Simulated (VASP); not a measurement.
Rb2PbS2, 5 atoms in the cell. Symmetry: P-3m1, No. 164, trigonal system. Conventional cell: a = 5.627 Å, b = 5.627 Å, c = 7.888 Å, α = 90.00°, β = 90.00°, γ = 120.00°. Within 4.3 Å of Rb (site symmetry 3m) lie 6 S at 3.25 to 4.11 Å and 3 Rb at 4.11 Å and 3 Pb at 4.22 Å. Within 3.5 Å of Pb (site symmetry -3m) lie 2 S at 2.68 Å. S (site symmetry 3m) has 1 S at 2.54 Å and 1 Pb at 2.68 Å and 3 Rb at 3.25 Å within 3.3 Å. The cell was generated, and may not be a known phase.

```yaml
Program: VASP 6.6.1
Task: single point
Functional: PBE
Potentials_or_basis: VASP PAW PBE potentials, release 64 (Rb_sv, Pb_d, S)
Cutoff: 500 eV
k_mesh: 3 × 3 × 2
Occupations: gaussian, width 0.15 eV
Spin: no spin polarisation
Dipole_correction: no
Further_INCAR_settings: ALGO = Normal; EDIFF = 1e-06; NBANDS = 30
```

Potentials or basis: VASP PAW PBE potentials, release 64 (Rb_sv, Pb_d, S).

The run is started by

```console
$ cat potpaw_PBE.64/Rb_sv/POTCAR potpaw_PBE.64/Pb_d/POTCAR potpaw_PBE.64/S/POTCAR > POTCAR
$ mpirun -np 1 vasp_std > vasp.out
```

Hardware: 1 thread of Intel(R) Xeon(R) Processor (Emerald Rapids), on a shared host.

Problem. Estimate the wall time of this run.

Solution. It took 110 s on 1 thread of Intel(R) Xeon(R) Processor (Emerald Rapids), with other jobs on the host, peak memory 0.32 GiB. Counts: scf iterations 16, k points 6.
